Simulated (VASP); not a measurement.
## TaGeW6: single point with PBE

TaGeW6:

```xyz
8
Lattice="3.2451 -0.0001 0.0000 -0.0001 3.2453 0.0000 -0.0003 -0.0003 12.2963" Properties=species:S:1:pos:R:3 pbc="T T T"
Ta    0.0002    0.0002    0.0799
Ge    1.6225    1.6225    1.6077
W     1.6223    1.6224    7.6579
W    -0.0002   -0.0001    9.2380
W    -0.0003   -0.0005    3.0081
W     1.6223    1.6223    4.5500
W     1.6224    1.6226   10.7825
W    -0.0002   -0.0002    6.1128
```

| Quantity | Value |
| --- | --- |
| Program | VASP 6.6.1 |
| Task | single point |
| Functional | PBE |
| Potentials or basis | VASP PAW PBE potentials, release 64 (Ta_pv, Ge_d, W_sv) |
| Cutoff | 520 eV |
| k mesh | 6 × 6 × 2 |
| Occupations | gaussian, width 0.2 eV |
| Spin | no spin polarisation |
| Dipole correction | no |
| Further INCAR settings | ALGO = Fast; EDIFF = 1e-07; NBANDS = 64 |

The pressure is 0.4 GPa, the largest force is 0.016 eV/Å and the band gap on the k mesh is zero (an odd number of electrons rules out a gap without spin polarisation).

Forces in eV/Å, atoms in the order of the input:
```
Ta   0.000  0.000 -0.003
Ge   0.000 -0.001 -0.004
W    0.000  0.000  0.000
W    0.000  0.000 -0.002
W    0.000  0.001 -0.006
W    0.000  0.000  0.003
W    0.000  0.000  0.016
W    0.000  0.000 -0.004
```

Levels at points of the mesh, in eV from the Fermi level:
```
           k point  band 51  band 52  band 53  band 54  band 55  band 56  band 57  band 58  band 59  band 60
(0.00, 0.00, 0.00)    -1.03    -1.03    -0.68    -0.68    -0.67     0.21     0.75     0.75     0.85     1.30
(0.50, 0.00, 0.00)    -1.39    -0.85    -0.62    -0.37    -0.12     0.25     0.51     1.24     1.39     1.51
(0.00, 0.50, 0.00)    -1.39    -0.85    -0.62    -0.37    -0.12     0.25     0.51     1.24     1.39     1.51
(0.50, 0.50, 0.00)    -1.39    -0.39    -0.03    -0.03     0.42     1.83     1.89     2.20     2.20     2.38
(0.00, 0.00, 0.50)    -1.03    -0.76    -0.70    -0.43    -0.43     0.10     0.10     0.27     0.43     1.41
(0.50, 0.00, 0.50)    -1.47    -1.22    -0.31    -0.10    -0.02     0.34     0.67     0.87     0.90     1.56
(0.00, 0.50, 0.50)    -1.47    -1.22    -0.31    -0.10    -0.02     0.34     0.67     0.87     0.90     1.55
(0.50, 0.50, 0.50)    -1.06    -0.53    -0.31    -0.30     0.58     1.81     1.85     2.33     2.34     2.41
```

Run time: 6.3 min on 1 thread of Intel(R) Xeon(R) 6975P-C (Granite Rapids) (shared host), peak memory 0.41 GiB.

Caveat: spin-orbit coupling is left out, which moves the levels of the heavy elements.
